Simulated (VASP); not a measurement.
# B2N (P4/mmm) in VASP: single point with PBE

Aim: the single point of B2N with PBE.

All numbers are computed with VASP 6.6.1; they aren't measurements. Logs are shortened: lines on timing, memory, paths and dates and some standing lists are left out, and cuts for length are marked.

### 1 The cell of the first run

The structure is tetragonal, space group P4/mmm (No. 123). Conventional cell: a = 2.684 Å, b = 2.684 Å, c = 2.733 Å, α = 90.00°, β = 90.00°, γ = 90.00°. Within 2.5 Å of B (site symmetry mmm) lie 4 B at 1.90 Å and 4 N at 1.92 Å. Within 2.5 Å of N (site symmetry 4/mmm) lie 8 B at 1.92 Å.

### 2 Single point, PBE

INCAR reads:

```
SYSTEM = B2N
ALGO = Normal
EDIFF = 1E-6
ENCUT = 600
GGA = PE
GGA_COMPAT = .False.
ISIF = 2
ISMEAR = 0
LASPH = .True.
LCHARG = .True.
LELF = .True.
LREAL = .False.
LVHAR = .True.
LWAVE = .False.
NBANDS = 12
NELM = 120
PREC = Accurate
SIGMA = 0.2
```

KPOINTS reads:

```
k-points
0
Gamma
  6 6 9
  0 0 0
```

POSCAR reads:

```
B2N
1.0
    2.6837748922      0.0000000000      0.0000000000
    0.0000000000      2.6837748922      0.0000000000
    0.0000000000      0.0000000000      2.7331877888
B N
2 1
Direct
    0.5000000000      0.0000000000      0.5000000000
    0.0000000000      0.5000000000      0.5000000000
    0.0000000000      0.0000000000      0.0000000000
```

Potentials or basis: VASP PAW PBE potentials, release 64 (B, N).

Command:

```bash
$ cat potpaw_PBE.64/B/POTCAR potpaw_PBE.64/N/POTCAR > POTCAR
$ mpirun -np 1 vasp_std > vasp.out
```

OUTCAR:

```text
SYSTEM = B2N
   EDIFF = 1E-6
   ENCUT = 600
   GGA = PE
   ISIF = 2
   ISMEAR = 0
   LASPH = .True.
   LREAL = .False.
   NELM = 120
   PREC = Accurate

 ion  position               nearest neighbor table
   1  0.500  0.000  0.500-   2 1.90   2 1.90   2 1.90   2 1.90   3 1.92   3 1.92   3 1.92   3 1.92

   2  0.000  0.500  0.500-   1 1.90   1 1.90   1 1.90   1 1.90   3 1.92   3 1.92   3 1.92   3 1.92

   3  0.000  0.000  0.000-   1 1.92   2 1.92   1 1.92   2 1.92   2 1.92   2 1.92   1 1.92   1 1.92

  LATTYP: Found a simple tetragonal cell.
 ALAT       =     2.6837748922
 C/A-ratio  =     1.0184117143

  Lattice vectors:

 A1 = (   2.6837748922,   0.0000000000,   0.0000000000)
 A2 = (   0.0000000000,   2.6837748922,   0.0000000000)
 A3 = (   0.0000000000,   0.0000000000,   2.7331877888)

Analysis of symmetry for initial positions (statically):
=====================================================================
 Subroutine PRICEL returns:
 Original cell was already a primitive cell.

 Routine SETGRP: Setting up the symmetry group for a
 simple tetragonal supercell.

 Subroutine GETGRP returns: Found 16 space group operations
 (whereof 16 operations were pure point group operations)
 out of a pool of 16 trial point group operations.

The static configuration has the point symmetry D_4h.

Analysis of symmetry for dynamics (positions and initial velocities):
=====================================================================
 Subroutine PRICEL returns:
 Original cell was already a primitive cell.

 Routine SETGRP: Setting up the symmetry group for a
 simple tetragonal supercell.

 Subroutine GETGRP returns: Found 16 space group operations
 (whereof 16 operations were pure point group operations)
 out of a pool of 16 trial point group operations.

The dynamic configuration has the point symmetry D_4h.

 Subroutine INISYM returns: Found 16 space group operations
 (whereof 16 operations are pure point group operations),
 and found     1 'primitive' translations

----------------------------------------------------------------------------------------

                                     Primitive cell

  volume of cell :      19.6862

  direct lattice vectors                    reciprocal lattice vectors
     2.683774892  0.000000000  0.000000000     0.372609492  0.000000000  0.000000000
     0.000000000  2.683774892  0.000000000     0.000000000  0.372609492  0.000000000
     0.000000000  0.000000000  2.733187789     0.000000000  0.000000000  0.365873141

  length of vectors
     2.683774892  2.683774892  2.733187789     0.372609492  0.372609492  0.365873141

  position of ions in fractional coordinates (direct lattice)
     0.500000000  0.000000000  0.500000000
     0.000000000  0.500000000  0.500000000
     0.000000000  0.000000000  0.000000000

  ion indices of the primitive-cell ions
   primitive index   ion index
                 1           1
                 2           2
                 3           3

----------------------------------------------------------------------------------------

 KPOINTS: k-points

Automatic generation of k-mesh.
 Grid dimensions read from file:
 generate k-points for:    6    6    9

 Generating k-lattice:

  Cartesian coordinates                     Fractional coordinates (reciprocal lattice)
     0.062101582  0.000000000  0.000000000     0.166666667  0.000000000  0.000000000
     0.000000000  0.062101582  0.000000000     0.000000000  0.166666667  0.000000000
     0.000000000  0.000000000  0.040652571     0.000000000  0.000000000  0.111111111

  Length of vectors
     0.062101582  0.062101582  0.040652571

  Shift w.r.t. Gamma in fractional coordinates (k-lattice)
     0.000000000  0.000000000  0.000000000

 Subroutine IBZKPT returns following result:
 ===========================================

 Found     50 irreducible k-points:

 Following reciprocal coordinates:
            Coordinates               Weight
  0.000000  0.000000  0.000000      1.000000
  0.166667  0.000000  0.000000      4.000000
  0.333333  0.000000  0.000000      4.000000
  0.500000  0.000000  0.000000      2.000000
  0.166667  0.166667  0.000000      4.000000
  0.333333  0.166667  0.000000      8.000000
[... 16 lines left out ...]
  0.333333  0.000000  0.222222      8.000000
  0.500000  0.000000  0.222222      4.000000
 [... further k-points ...]
   k-points           NKPTS =     50   k-points in BZ     NKDIM =     50   number of bands    NBANDS=     12
   number of dos      NEDOS =    301   number of ions     NIONS =      3
   total plane-waves  NPLWV =  13824
   dimension x,y,z NGX =    24 NGY =   24 NGZ =   24
   dimension x,y,z NGXF=    48 NGYF=   48 NGZF=   48
   ions per type =               2   1
   NGX,Y,Z   is equivalent  to a cutoff of  14.87, 14.87, 14.60 a.u.
   NGXF,Y,Z  is equivalent  to a cutoff of  29.73, 29.73, 29.20 a.u.
 SYSTEM =  B2N
   PREC   = accura    normal or accurate (medium, high low for compatibility)
   ISTART =      0    job   : 0-new  1-cont  2-samecut
   ICHARG =      2    charge: 1-file 2-atom 10-const
   ISPIN  =      1    spin polarized calculation?
   LNONCOLLINEAR =      F non collinear calculations
   LSORBIT =      F    spin-orbit coupling
   LASPH  =      T    aspherical Exc in radial PAW
   ENCUT  =  600.0 eV  44.10 Ry    6.64 a.u.   5.36  5.36  5.46*2*pi/ulx,y,z
   NELM   =    120;   NELMIN=  2; NELMDL= -5     # of ELM steps
   EDIFF  = 0.1E-05   stopping-criterion for ELM
   LREAL  =      F    real-space projection
   EDIFFG = 0.1E-04   stopping-criterion for IOM
   NSW    =      0    number of steps for IOM
   IBRION =     -1    ionic relax: 0-MD 1-quasi-New 2-CG
   NFREE  =      0    steps in history (QN), initial steepest desc. (CG)
   ISIF   =      2    stress and relaxation
   ISYM   =      2    0-nonsym 1-usesym 2-fastsym
   POTIM  = 0.5000    time-step for ionic-motion
   TEBEG  =    0.0;   TEEND  =   0.0 temperature during run
   PSTRESS=    0.0 pullay stress
   NELECT =      11.0000    total number of electrons
   NUPDOWN=      -1.0000    fix difference up-down
   EMIN   =  10.00;   EMAX   =-10.00  energy-range for DOS
   EFERMI =   0.00;   METHOD = LEGACY
   ISMEAR =     0;   SIGMA  =   0.20  broadening in eV -4-tet -1-fermi 0-gaus
   EFERMI_NEDOS =   21; number of points for ismear=-14 and -15
   IALGO  =     38    algorithm
   IMIX   =      4    mixing-type and parameters
     AMIX     =   0.40;   BMIX     =  1.00
     AMIX_MAG =   1.60;   BMIX_MAG =  1.00
  volume/ion in A,a.u.               =       6.56        44.28
  Fermi-wavevector in a.u.,A,eV,Ry     =   1.348399  2.548105 24.737849  1.818181
  Thomas-Fermi vector in A             =   2.476071
   LORBIT       =      0    0 simple, 1 ext, 2 COOP (PROOUT), +10 PAW based schemes
   GGA     = PE    functional components
   LHFCALC =     F    Hartree Fock is set to
   AEXX    =    0.0000 exact exchange contribution
   IVDW    =     0    specifies the selected vdW correction
   LEPSILON=     F    determine dielectric tensor
   LRPA    =     F    only Hartree local field effects (RPA)
 non-spin polarized calculation
 Gauss-broadening in eV      SIGMA  =   0.20
  energy-cutoff  :      600.00
  volume of cell :       19.69
 maximum number of plane-waves:       672
 NGX is ok and might be reduce to    24
   NGX = 11   NGY = 11   NGZ = 11

 number of electron      10.9999999 magnetization

 Free energy of the ion-electron system (eV)
  ---------------------------------------------------
  ext. energy  EPLUGINS =         0.00000000
  ---------------------------------------------------
  free energy    TOTEN  =       -17.15573502 eV

  energy without entropy =      -17.14192048  energy(sigma->0) =      -17.14882775

 E-fermi :   9.0286     XC(G=0): -12.5430

 val. band max:        8.8873675953   @ k =   0.3333   0.1667   0.3333
 cond. band min:       9.0420871559   @ k =   0.3333   0.1667   0.1111
 fundamental gap:      0.1547195606
 Fermi energy:         9.0286342569

 k-point     1 :       0.0000    0.0000    0.0000
  band No.  band energies     occupation
      1     -12.1090      2.00000
      2       1.7072      2.00000
      3       2.6616      2.00000
      4       2.6616      2.00000
      5       3.8564      2.00000
      6      12.8975      0.00000
      7      12.9684      0.00000
      8      12.9684      0.00000
      9      14.9882      0.00000
     10      16.9396      0.00000
     11      17.9253      0.00000
     12      22.2223      0.00000

 k-point     2 :       0.1667    0.0000    0.0000
  band No.  band energies     occupation
      1     -11.7539      2.00000
      2       0.1463      2.00000
      3       2.0723      2.00000
      4       3.0113      2.00000
      5       5.1282      2.00000
      6      11.9400      0.00000
      7      12.8204      0.00000
      8      13.7865      0.00000
      9      15.6071      0.00000
     10      16.8818      0.00000
     11      17.6132      0.00000
     12      20.0242      0.00000

 k-point     3 :       0.3333    0.0000    0.0000
  band No.  band energies     occupation
      1     -10.8415      2.00000
      2      -2.8855      2.00000
      3       2.9744      2.00000
      4       3.8641      2.00000
      5       6.3609      2.00000
      6      10.0684      0.00000
      7      12.1410      0.00000
      8      12.7534      0.00000
      9      14.6042      0.00000
     10      17.5677      0.00000
     11      17.8725      0.00000
     12      20.5470      0.00000
[... 286 lines left out ...]
 k-point    23 :       0.3333    0.0000    0.2222
  band No.  band energies     occupation
      1     -10.1224      2.00000
      2      -2.2201      2.00000
      3      -0.7857      2.00000
      4       4.6151      2.00000
      5       6.1308      2.00000
      6      10.0440      0.00000
      7      11.6611      0.00000
      8      15.2018      0.00000
      9      15.4381      0.00000
     10      16.1184      0.00000
     11      17.6000      0.00000
     12      20.6099      0.00000

 k-point    24 :       0.5000    0.0000    0.2222
  band No.  band energies     occupation
      1      -9.4763      2.00000
      2      -3.5240      2.00000
      3      -0.2435      2.00000
      4       4.8269      2.00000
      5       5.1196      2.00000
      6      10.6727      0.00000
      7      11.8990      0.00000
      8      14.5742      0.00000
      9      14.6201      0.00000
     10      15.8102      0.00000
     11      17.8632      0.00000
     12      20.5811      0.00000

 [... further k-points ...]

------------------------ aborting loop because EDIFF is reached ----------------------------------------

  FORCE on cell =-STRESS in cart. coord.  units (eV):
  Direction    XX          YY          ZZ          XY          YZ          ZX
  --------------------------------------------------------------------------------------
  -------------------------------------------------------------------------------------
  Total        0.0130246      0.0130246      0.0033742      0.0000000      0.0000000      0.0000000
  in kB        1.0600161      1.0600161      0.2746102      0.0000000      0.0000000      0.0000000
  external PRESSURE =       0.7982141 kB  Pullay stress =       0.0000000 kB

 VOLUME and BASIS-vectors are now :
 -----------------------------------------------------------------------------
  energy-cutoff  :      600.00
  volume of cell :       19.69
      direct lattice vectors                 reciprocal lattice vectors
     2.683774892  0.000000000  0.000000000     0.372609492  0.000000000  0.000000000
     0.000000000  2.683774892  0.000000000     0.000000000  0.372609492  0.000000000
     0.000000000  0.000000000  2.733187789     0.000000000  0.000000000  0.365873141

 POSITION                                       TOTAL-FORCE (eV/Angst)
 -----------------------------------------------------------------------------------
      1.34189      0.00000      1.36659         0.000000      0.000000      0.000000
      0.00000      1.34189      1.36659         0.000000      0.000000      0.000000
      0.00000      0.00000      0.00000         0.000000      0.000000      0.000000
 -----------------------------------------------------------------------------------
    total drift:                                0.000000     -0.000000     -0.000000

  FREE ENERGIE OF THE ION-ELECTRON SYSTEM (eV)
  ---------------------------------------------------
  free  energy   TOTEN  =       -17.1557350170 eV

  energy  without entropy=      -17.1419204789  energy(sigma->0) =      -17.14882775
```

It took 17 s on 1 thread of Intel Xeon 8259CL, shared host; peak memory 0.14 GiB.

Results:

```
Free energy : -17.1557 eV
Pressure    : 0.1 GPa
```

Levels at points of the mesh, in eV from the Fermi level:
```tsv
k point	band 1	band 2	band 3	band 4	band 5	band 6	band 7	band 8	band 9	band 10
(0.00, 0.00, 0.00)	-21.14	-7.32	-6.37	-6.37	-5.17	3.87	3.94	3.94	5.96	7.91
(0.50, 0.00, 0.00)	-19.21	-13.34	-5.45	-4.61	-1.62	-0.35	2.34	2.47	5.91	7.83
(0.50, 0.50, 0.00)	-17.75	-10.18	-10.18	-8.18	-3.62	-0.38	3.67	3.67	5.09	5.09
```

Caveat: the k points lie up to 0.39 Å⁻¹ apart.
